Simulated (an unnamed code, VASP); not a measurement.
**One calculation of WS2, two programs**

```xyz
6
Lattice="3.2874 0.0000 0.0000 -1.6437 2.7244 0.0000 0.0000 0.0000 23.5675" Properties=species:S:1:pos:R:3 pbc="T T T"
W     0.0000    1.8163   14.9553
W     1.6437    0.9081    8.6121
S     0.0000    1.8163    7.0454
S     1.6437    0.9081   13.3875
S     0.0000    1.8163   10.1800
S     1.6437    0.9081   16.5220
```

Change from the starting cell: strain +0.0450 x Voigt [1, 0, 0, 0, 0, 0], atoms carried along.

Alike in both runs: task single point; functional PBEsol; k mesh 12 × 12 × 2; occupations gaussian, width 0.05 eV; no spin polarisation.

|  | VASP | unnamed code |
| --- | --- | --- |
| version | VASP 6.6.1 | unnamed code |
| potentials or method | VASP PAW PBE potentials, release 64 (W_sv, S) | scalar-relativistic, plane waves, PAW |
| plane-wave cutoff (eV) | 520 | 420 |
| valence electrons in the cell | 52 | 52 |

The unnamed code gave:

| Property | Result |
| --- | --- |
| gap on the k mesh at the Fermi level (eV) | 1.28 |
| least direct gap on the mesh (eV) | 1.66 |
| rms of the force components (eV/Å) | 0.254 |

Problem. Estimate VASP's values.

Solution. gap on the k mesh at the Fermi level (eV): 1.30; least direct gap on the mesh (eV): 1.66; rms of the force components (eV/Å): 0.246.

VASP's potentials were made for PBE, not for PBEsol. Atom by atom the forces differ by 0.009 eV/Å (rms over components).

Neither program's run includes spin-orbit coupling.

Time and hardware:

|  | VASP | unnamed code |
| --- | --- | --- |
| wall time | not given | 22 s |
| run on | 1 core | 1 thread |
| processor | Intel Xeon 6975P-C (Granite Rapids) | Intel Xeon Platinum 8488C (Sapphire Rapids) |
| launch command | `mpirun -np 1 vasp_std > vasp.out` | `dft run input.yaml --threads 1 --pin off --max-ram 2560MiB --backend cpu --events-out ev --progress --plain --runs-dir out` |

Each time is that of a single run on a host shared with other jobs, which can slow it. A time includes anything else that the run computed. The unnamed code was a development build. These times show the scale of the cost.
